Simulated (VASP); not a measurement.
A run of VASP 6.6.1 is set up as follows.

Contents of INCAR:

```
AGGAC    = 1.0          
AGGAX    = 1.0          
ALDAC    = 0.0          
ALDAX    = 1.0          
ALGO     = Normal         # electronic algorithm
EDIFF    = 1E-6           # SCF threshold, eV
ENCUT    = 500            # plane-wave cutoff, eV
GGA      = B5             # functional
GGA_COMPAT= F            
ISIF     = 2              # what is computed and relaxed
ISMEAR   = -1             # smearing method
IVDW     = 12             # dispersion correction
LASPH    = T              # aspherical terms in the spheres
LCHARG   = F              # write CHGCAR
LREAL    = F              # projectors in reciprocal space
LWAVE    = F              # write WAVECAR
NBANDS   = 15             # bands
NELM     = 120            # most SCF steps
PREC     = Accurate       # precision mode
SIGMA    = 0.05           # smearing width, eV
VDW_A1   = 0.4298       
VDW_A2   = 4.2359       
VDW_S6   = 1.0          
VDW_S8   = 2.6996
```

The input KPOINTS:

```
k-points
0
Gamma
  8 8 8
```

POSCAR

```
TePt
1.0
    0.0000000000      2.9905583911      2.9905583911
    2.9905583911      0.0000000000      2.9905583911
    2.9905583911      2.9905583911      0.0000000000
Te Pt
1 1
Direct
    0.7500000000      0.7500000000      0.7500000000
    0.0000000000      0.0000000000      0.0000000000
```

Potentials or basis: VASP PAW PBE potentials, release 64 (Te, Pt).

Run with:

```bash
$ cat potpaw_PBE.64/Te/POTCAR potpaw_PBE.64/Pt/POTCAR > POTCAR
$ mpirun -np 1 vasp_std > vasp.out
```

(1) What does it give for the pressure?

(2) What does it give for the band gap on the k mesh?

Results:

(1) 0.3 GPa.

(2) zero (bands 8 and 9 overlap by 3.94 eV).

Caveat: the dispersion term is far too large for a dense solid, which distorts pressure and volume; the PAW data sets were made with another functional, which shifts forces and pressure a little; spin-orbit coupling is left out, which moves the levels of the heavy elements.

Run time: the BLYP+D3(BJ) single point behind this (2 atoms in its input) took 24 s on one MPI rank of Intel Xeon 8481C. The host was shared with other jobs.
